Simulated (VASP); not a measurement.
Set up this calculation in VASP 6.6.1, as the native input.

* Task: single point
* Functional: PBE
* Potentials or basis: VASP PAW PBE potentials, release 64 (Pt, C)
* Cutoff: 520 eV
* k mesh: 14 × 14 × 10
* Occupations: gaussian, width 0.1 eV
* Spin: no spin polarisation
* Dipole correction: no
* Further INCAR settings: ALGO = Normal; EDIFF = 1e-07; NBANDS = 16

The structure of PtC2 lies in POSCAR:

```
PtC2
1.0
    3.1774724868      0.0000000000      0.0000000000
    0.0000000000      3.1774724868      0.0000000000
    0.0000000000      0.0000000000      4.9146874854
Pt C
1 2
Direct
    0.0000000000      0.0000000000      0.0000000000
    0.5000000000      0.0000000000      0.2277578613
    0.0000000000      0.5000000000      0.7722421387
```

This cell differs from its parent crystal: atoms taken out.

These files were run (other wordings do the same):

INCAR

```
SYSTEM = PtC2
ALGO = Normal
EDIFF = 1E-7
ENCUT = 520
GGA = PE
ISIF = 2
ISMEAR = 0
LASPH = .True.
LCHARG = .True.
LELF = .True.
LREAL = .False.
LVHAR = .True.
LWAVE = .False.
NBANDS = 16
NELM = 60
PREC = Accurate
SIGMA = 0.1
```

KPOINTS

```
k-points
0
Gamma
  14 14 10
  0 0 0
```

Potentials or basis: VASP PAW PBE potentials, release 64 (Pt, C).

Command:

```sh
$ cat potpaw_PBE.64/Pt/POTCAR potpaw_PBE.64/C/POTCAR > POTCAR
$ mpirun -np 1 vasp_std > vasp.out
```

Results of the run:

The pressure is 0.3 GPa, the largest force is 0.052 eV/Å and the band gap on the k mesh is zero (bands 9 and 10 overlap by 1.45 eV).

Caveat: the cell differs from its parent crystal (atoms taken out); spin-orbit coupling is left out, which moves the levels of the heavy elements.

It took 49 s on 1 thread of Intel(R) Xeon(R) 6975P-C (Granite Rapids) (shared host), peak memory 0.29 GiB.
